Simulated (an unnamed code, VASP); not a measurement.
One calculation of Bi3H, two programs

```
Bi H
1.0
     6.59661    0.00000    0.00000
    -3.29831    5.71283    0.00000
     0.00000    0.00000    5.29480
Bi H
6 2
Direct
  0.83300 0.66600 0.25000
  0.16700 0.83300 0.75000
  0.33400 0.16700 0.25000
  0.16700 0.33400 0.75000
  0.83300 0.16700 0.25000
  0.66600 0.83300 0.75000
  0.33333 0.66667 0.25000
  0.66667 0.33333 0.75000
```

Alike in both runs: task single point; functional PBE; k mesh 3 × 3 × 4; occupations gaussian, width 0.1 eV; no spin polarisation.

|  | VASP | unnamed code |
| --- | --- | --- |
| version | VASP 6.6.1 | unnamed code |
| potentials or method | VASP PAW PBE potentials, release 64 (Bi_d, H) | scalar-relativistic, plane waves, PAW |
| plane-wave cutoff (eV) | 520 | 420 |
| valence electrons in the cell | 92 | 92 |

The unnamed code gave:

- gap on the k mesh at the Fermi level (eV): none
- pressure (GPa): 4.1
- traceless stress, the component that is largest in VASP (GPa): -2.14
- rms of the force components (eV/Å): 0.204

**Question.** What did VASP give for the same quantities?

**Answer.** gap on the k mesh at the Fermi level (eV): none; pressure (GPa): 4.1; traceless stress, the component that is largest in VASP (GPa): -2.12; rms of the force components (eV/Å): 0.205.

Atom by atom the forces differ by 0.001 eV/Å (rms over components). A gap of «none» marks a metal or a gap that the smearing closes. The functional is the same, so the differences come from potentials, cutoffs and numerics.

The k mesh is coarse, so the values compare programs but aren't converged. Neither program's run includes spin-orbit coupling.

Cost of the runs:

- unnamed code: 3 s of wall time on 1 thread of an Intel Xeon 6975P-C (Granite Rapids), started by `dft run input.yaml --threads 1 --pin off --max-ram 2560MiB --backend cpu --events-out ev --progress --plain --runs-dir out`.

Each run was timed once on a shared host, so it is rough. A run may also have computed things that aren't shown. The unnamed code was a development build.
